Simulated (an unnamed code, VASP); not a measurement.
SnTe in VASP and in the unnamed code

File POSCAR:

```
SnTe
1.0
   -0.0477864535      3.5361975557      3.5361975557
    3.5361975557     -0.0477864535      3.5361975557
    3.5361975557      3.5361975557     -0.0477864535
Sn Te
1 1
Direct
   -0.0015824070     -0.0015824070     -0.0015824070
    0.2515824070      0.2515824070      0.2515824070
```

The input INCAR.step1:

```
SYSTEM = SnTe
PREC     = Accurate       ! precision mode
ENCUT    = 520            ! plane-wave cutoff, eV
EDIFF    = 1E-5           ! SCF threshold, eV
ISMEAR   = -1             ! smearing method
SIGMA    = 0.02           ! smearing width, eV
LREAL    = .FALSE.        ! projectors in reciprocal space
LASPH    = .TRUE.         ! aspherical terms in the spheres
NELM     = 80             ! most SCF steps
ALGO     = Normal         ! electronic algorithm
ISIF     = 2              ! what is computed and relaxed
LWAVE    = .TRUE.         ! write WAVECAR
LCHARG   = .FALSE.        ! write CHGCAR
NBANDS   = 17             ! bands
GGA      = PE             ! functional
```

Contents of INCAR.step2:

```
SYSTEM = SnTe
PREC     = Accurate       ! precision mode
ENCUT    = 520            ! plane-wave cutoff, eV
EDIFF    = 1E-6           ! SCF threshold, eV
ISMEAR   = -1             ! smearing method
SIGMA    = 0.02           ! smearing width, eV
LREAL    = .FALSE.        ! projectors in reciprocal space
LASPH    = .TRUE.         ! aspherical terms in the spheres
NELM     = 80             ! most SCF steps
ALGO     = Normal         ! electronic algorithm
ISIF     = 2              ! what is computed and relaxed
LWAVE    = .FALSE.        ! write WAVECAR
LCHARG   = .FALSE.        ! write CHGCAR
GGA      = PE             ! functional
LHFCALC  = .TRUE.         ! exact exchange
HFSCREEN = 0.2079         ! screening, 1/A
PRECFOCK = Normal       
NBANDS   = 17             ! bands
ISTART   = 1
```

The input KPOINTS:

```
Automatic mesh
0
G
  4 4 4
  0 0 0
```

Input for the unnamed code:

```yaml
crystal:
  lattice:
    - [-0.0477864535, 3.5361975557, 3.5361975557]
    - [3.5361975557, -0.0477864535, 3.5361975557]
    - [3.5361975557, 3.5361975557, -0.0477864535]
  atoms:
    - { symbol: Sn, position: [-0.001582407, -0.001582407, -0.001582407] }
    - { symbol: Te, position: [0.251582407, 0.251582407, 0.251582407] }
kpoints:
  mp_grid: { grid: [4, 4, 4] }
  band_path:
    path:
      - [0.0, 0.0, 0.0]
      - [-0.5, -0.5, 0.0]
      - [-0.375, -0.375, 0.25]
      - [-0.375, 0.0, 0.375]
      - [0.0, 0.0, 0.5]
      - [-0.5, -0.25, 0.25]
      - [0.239583, -0.5, -0.239583]
      - [0.0, 0.5, 0.5]
    npoints: 1
hamiltonian:
  xc: hse06
scf:
  occupations: { method: fermi_dirac, width: 0.02 }
  n_extra_bands: 4
output:
  forces: true
  stress: true
  eigenvalues: true
```

Change from the starting cell: shear_111 strain -2.0%.

Alike in both runs: task single point; functional HSE06; k mesh 4 × 4 × 4; occupations fermi-dirac, width 0.02 eV; no spin polarisation.

|  | VASP | unnamed code |
| --- | --- | --- |
| version | VASP 6.6.1 | unnamed code |
| potentials or method | VASP PAW PBE potentials, release 64 (Sn_d, Te) | plane waves, PAW |
| plane-wave cutoff (eV) | 520 | 420 |
| valence electrons in the cell | 20 | 30 |

|  | VASP | unnamed code | unnamed code less VASP |
| --- | --- | --- | --- |
| pressure (GPa) | 0.4 | 0.5 | +0.14 |
| traceless stress, the component that is largest in VASP (GPa) | -0.18 | -0.18 | -0.005 |
| rms of the force components (eV/Å) | 0.011 | 0.011 | +0.0004 |

Atom by atom the forces differ by 0.000 eV/Å (rms over components). VASP's potentials hold 20 valence electrons a cell and the unnamed code's 30, so a difference there can come from the potentials and not from the codes. The unnamed code's warnings: stress exchange threshold loose, stress scf threshold loose.

Spin-orbit coupling is off throughout.

Time and hardware:

|  | VASP | unnamed code |
| --- | --- | --- |
| wall time | not given | 62 s |
| run on | 1 core | 4 threads |
| processor | virtual AMD Turin | Intel Xeon at 2.7 GHz |
| launch command | `mpirun -np 1 vasp_std > vasp.out` | `dft run input.yaml --threads 4 --pin off --max-ram 4608MiB --backend cpu --events-out ev --progress --plain --runs-dir out` |

Each run was timed once on a host shared with other jobs, which can slow it. A time includes anything else that the run computed. The unnamed code was a development build.
